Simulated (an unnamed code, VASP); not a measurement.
# AlRu in VASP and in the unnamed code

The input INCAR:

```
SYSTEM = AlRu
  ALGO = Normal
  EDIFF = 1E-6
  ENCUT = 500
  GGA_COMPAT = .False.
  ISIF = 2
  ISMEAR = 0
  LASPH = .True.
  LCHARG = .False.
  LREAL = .False.
  LWAVE = .False.
  NBANDS = 16
  NELM = 120
  PREC = Accurate
  SIGMA = 0.1
```

The input KPOINTS:

```
k-points
0
Gamma
  6 6 6
  0 0 0
```

File POSCAR:

```
AlRu
1.0
    2.9700000000      0.0000000000      0.0000000000
    0.0000000000      2.9700000000      0.0000000000
    0.0000000000      0.0000000000      2.9700000000
Ru Al
1 1
Direct
    0.0000000000      0.0000000000      0.0000000000
    0.5000000000      0.5000000000      0.5000000000
```

Input for the unnamed code:

```yaml
crystal:
  lattice:
    - [2.97, 0.0, 0.0]
    - [0.0, 2.97, 0.0]
    - [0.0, 0.0, 2.97]
  atoms:
    - { symbol: Ru, position: [0.0, 0.0, 0.0] }
    - { symbol: Al, position: [0.5, 0.5, 0.5] }
basis:
  ecutwfc: 420
kpoints:
  mp_grid: { grid: [6, 6, 6] }
hamiltonian:
  xc: lda
  pseudopotentials: { kind: paw, paw: { folder: soft_1 } }
scf:
  occupations: { method: gaussian, width: 0.1 }
output:
  forces: true
  stress: true
  eigenvalues: true
```

Alike in both runs: task single point; functional LDA; k mesh 6 × 6 × 6; occupations gaussian, width 0.1 eV; no spin polarisation.

|  | VASP | unnamed code |
| --- | --- | --- |
| version | VASP 6.6.1 | unnamed code |
| potentials or method | VASP PAW LDA potentials, release 64 (Ru_pv, Al), cutoff 500 eV | scalar-relativistic, plane waves, PAW |
| valence electrons in the cell | 17 | 19 |

```csv
,VASP,unnamed code,unnamed code less VASP
gap on the k mesh at the Fermi level (eV),none,none,-
pressure (GPa),-3.2,-3.7,-0.56
```

LDA's correlation is that of Perdew and Zunger in VASP and of Perdew and Wang (1992) in the unnamed code. A gap of «none» marks a metal or a gap that the smearing closes. VASP's potentials hold 17 valence electrons a cell and the unnamed code's 19, so a difference there can come from the potentials and not from the codes.

Cost of the runs:

- unnamed code: 0.42 s of wall time on 2 threads of an AMD EPYC 7R13 (Zen 3), started by `dft run input.yaml --threads 2 --pin off --max-ram 32768MiB --backend cpu --events-out ev --progress --plain --runs-dir out`.

Each time is that of a single run on a host shared with other jobs, which can slow it. A time includes anything else that the run computed. The unnamed code was a development build.
